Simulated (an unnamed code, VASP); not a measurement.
**Cu5AgOs2: VASP beside the unnamed code**

Contents of INCAR:

```
  PREC = Accurate
  ENCUT = 520
  EDIFF = 1E-6
  ISMEAR = 0
  SIGMA = 0.1
  LREAL = Auto
  LASPH = True
  NELM = 80
  ALGO = Fast
  ISIF = 2
  LWAVE = False
  LCHARG = False
  GGA = PE
  NBANDS = 96
  LUSENCCL = False
```

Contents of KPOINTS:

```
regular mesh
0
Gamma
  6 6 6
```

File POSCAR:

```
Cu5AgOs2
1.0
   -3.7692380000      3.7667090000     -3.7791910000
    3.7717370000      3.7547920000      3.7647750000
    3.7906270000     -3.7522930000     -3.7861650000
Cu Ag Os
10 2 4
Direct
    0.2522806960      0.0019093770      0.7461321281
    0.9994690519      0.2520958623      0.7432626862
    0.7605115766      0.4974782215      0.7420067098
    0.2518526892      0.2548920650      0.5135321035
    0.4748230948      0.7369408998      0.7401643739
    0.0002083447      0.5016590801      0.4994497422
    0.7610746400      0.0046353700      0.2625549552
    0.7612873961      0.7536332067      0.4952651814
    0.0020078873      0.7581575353      0.2616791290
    0.5015386448      0.5051724745      0.9893376891
    0.9751856190      0.9813259657      0.9819074285
    0.7493429631      0.2612518925      0.0058981782
    0.4917749172      0.9922387912      0.4819559088
    0.4875675974      0.2530774737      0.2607989934
    0.2801963813      0.5116023104      0.2560422787
    0.2636714235      0.7541597675      0.0140409634
```

Input for the unnamed code:

```yaml
crystal:
  lattice:
    - [-3.769238, 3.766709, -3.779191]
    - [3.771737, 3.754792, 3.764775]
    - [3.790627, -3.752293, -3.786165]
  atoms:
    - { symbol: Cu, position: [0.252280696, 0.001909377, 0.7461321281] }
    - { symbol: Cu, position: [0.9994690519, 0.2520958623, 0.7432626862] }
    - { symbol: Cu, position: [0.7605115766, 0.4974782215, 0.7420067098] }
    - { symbol: Cu, position: [0.2518526892, 0.254892065, 0.5135321035] }
    - { symbol: Cu, position: [0.4748230948, 0.7369408998, 0.7401643739] }
    - { symbol: Cu, position: [0.0002083447, 0.5016590801, 0.4994497422] }
    - { symbol: Cu, position: [0.76107464, 0.00463537, 0.2625549552] }
    - { symbol: Cu, position: [0.7612873961, 0.7536332067, 0.4952651814] }
    - { symbol: Cu, position: [0.0020078873, 0.7581575353, 0.261679129] }
    - { symbol: Cu, position: [0.5015386448, 0.5051724745, 0.9893376891] }
    - { symbol: Ag, position: [0.975185619, 0.9813259657, 0.9819074285] }
    - { symbol: Ag, position: [0.7493429631, 0.2612518925, 0.0058981782] }
    - { symbol: Os, position: [0.4917749172, 0.9922387912, 0.4819559088] }
    - { symbol: Os, position: [0.4875675974, 0.2530774737, 0.2607989934] }
    - { symbol: Os, position: [0.2801963813, 0.5116023104, 0.2560422787] }
    - { symbol: Os, position: [0.2636714235, 0.7541597675, 0.0140409634] }
basis:
  ecutwfc: 420
kpoints:
  mp_grid: { grid: [6, 6, 6] }
hamiltonian:
  xc: pbe
scf:
  occupations: { method: gaussian, width: 0.1 }
  n_extra_bands: 8
output:
  forces: true
  stress: true
  eigenvalues: true
  populations: true
  dos:
    method: { smearing: { sigma: 0.1, scheme: gaussian } }
    projected: true
    de: 0.02
  write_density: true
  write_potential: true
  elf: true
  volumetric_format: npy
```

Alike in both runs: task single point; functional PBE; k mesh 6 × 6 × 6; occupations gaussian, width 0.1 eV; no spin polarisation.

|  | VASP | unnamed code |
| --- | --- | --- |
| version | VASP 6.6.1 | unnamed code |
| potentials or method | VASP PAW PBE potentials, release 64 (Cu, Ag, Os) | scalar-relativistic, plane waves, PAW |
| plane-wave cutoff (eV) | 520 | 420 |
| valence electrons in the cell | 164 | 292 |

The unnamed code gave:

```
gap on the k mesh at the Fermi level (eV)                     : none
pressure (GPa)                                                : -0.1
traceless stress, the component that is largest in VASP (GPa) : -0.06
rms of the force components (eV/Å)                            : 0.028
```

What did VASP give for the same quantities?

gap on the k mesh at the Fermi level (eV): none; pressure (GPa): 0.2; traceless stress, the component that is largest in VASP (GPa): -0.13; rms of the force components (eV/Å): 0.026.

Atom by atom the forces differ by 0.012 eV/Å (rms over components). A gap of «none» marks a metal or a gap that the smearing closes. VASP's potentials hold 164 valence electrons a cell and the unnamed code's 292, so a difference there can come from the potentials and not from the codes.

Neither program's run includes spin-orbit coupling.

Run times:

- unnamed code: 189 s of wall time on 4 threads of an Arm Neoverse V2, started by `dft run input.yaml --threads 4 --pin off --max-ram 9216MiB --backend cpu --events-out ev --progress --plain --runs-dir out`.

Each run was timed once on a host shared with other jobs, which can slow it. A time includes anything else that the run computed. The unnamed code was a development build. These times show the scale of the cost.
